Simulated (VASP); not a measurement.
Wanted: the native input for a VASP 6.6.1 run.

```yaml
Task: relaxation of cell and atoms
Functional: PBE
Potentials_or_basis: VASP PAW PBE potentials, release 64 (Pb_d, Se)
Cutoff: 500 eV
k_mesh: 6 × 6 × 6
Occupations: methfessel-paxton, width 0.01 eV
Spin: no spin polarisation
Target_pressure: 4 GPa
Dipole_correction: no
Further_INCAR_settings: ALGO = Normal; EDIFF = 1e-07; IBRION = 2; EDIFFG = -0.01; NSW = 80; ISIF = 3
```

The structure of PbSe lies in POSCAR:

```
PbSe
1.0
    0.0000000000      3.0606500000      3.0606500000
    3.0606500000      0.0000000000      3.0606500000
    3.0606500000      3.0606500000      0.0000000000
Pb Se
1 1
Direct
    0.0000000000      0.0000000000      0.0000000000
    0.5000000000      0.5000000000      0.5000000000
```

The input as run:

INCAR

```
PREC = Accurate ; ENCUT = 500
EDIFF = 1E-7 ; ISMEAR = 1
SIGMA = 0.01 ; LREAL = False
LASPH = True ; NELM = 120
ALGO = Normal ; ISIF = 3
LWAVE = False ; LCHARG = False
GGA = PE ; IBRION = 2
NSW = 80 ; EDIFFG = -0.01
PSTRESS = 40.0 ; GGA_COMPAT = False
NELMIN = 4
```

KPOINTS

```
regular mesh
0
Gamma
  6 6 6
```

Potentials or basis: VASP PAW PBE potentials, release 64 (Pb_d, Se).

Command:

```bash
$ cat potpaw_PBE.64/Pb_d/POTCAR potpaw_PBE.64/Se/POTCAR > POTCAR
$ mpirun -np 1 vasp_std > vasp.out
```

Results of the run:

| Item | Value |
| --- | --- |
| Relaxed volume | 27.91 Å³/atom |
| Relaxed cell | a = 4.290 Å, b = 4.290 Å, c = 4.290 Å, α = 60.00°, β = 60.00°, γ = 60.00° |
| Space group after relaxing (to 0.1 Å) | Fm-3m (No. 225) |
| Energy change on relaxing (the run minimises the enthalpy) | +15.1 meV/atom |
| Ionic steps | 3 |
| Pressure after relaxing | 4.0 GPa |
| Band gap on the k mesh | 0.20 eV |

Caveat: the cell is relaxed towards a set pressure, so the run minimises the enthalpy, not the energy; spin-orbit coupling is left out, which moves the levels of the heavy elements.

Wall time 22 s on 1 thread of Intel Xeon 8481C, on a shared host, peak memory 0.19 GiB.
